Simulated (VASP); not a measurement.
Input of a VASP 6.6.1 run:

File INCAR:

```
ALGO = Normal
EDIFF = 1E-6
ENCUT = 520
GGA = PE
GGA_COMPAT = F
ISIF = 2
ISMEAR = 0
LASPH = T
LCHARG = F
LORBIT = 11
LORBMOM = T
LREAL = F
LSORBIT = T
LWAVE = F
MAGMOM = 0 0 0 0 0 0
NBANDS = 28
NELM = 150
PREC = Accurate
SIGMA = 0.01
```

File KPOINTS:

```
k-points
0
Gamma
  6 6 6
```

The input POSCAR:

```
KBr
1.0
    0.0000000000      3.6882992699      3.6882992699
    3.6882992699      0.0000000000      3.6882992699
    3.6882992699      3.6882992699      0.0000000000
K Br
1 1
Direct
    0.0000000000      0.0000000000      0.0000000000
    0.2500000000      0.2500000000      0.2500000000
```

Potentials or basis: VASP PAW PBE potentials, release 64 (K_sv, Br).

The run is started by

```bash
$ cat potpaw_PBE.64/K_sv/POTCAR potpaw_PBE.64/Br/POTCAR > POTCAR
$ mpirun -np 1 vasp_ncl > vasp.out
```

What does it give for the pressure?

0.3 GPa.

Predict the net moment.

0.00 μB per cell.

Moments on the atoms (μB; x, y, z):
```
K   0.00 0.00 0.00
Br  0.00 0.00 0.00
```

Caveat: the structure was generated, so it needn't be the stable form of KBr.

Run time: the PBE single point with spin-orbit coupling behind this (2 atoms in its input) needed 3.3 min on one MPI rank of Intel Xeon Platinum 8488C (Sapphire Rapids). The host was shared with other jobs, which can slow a run.
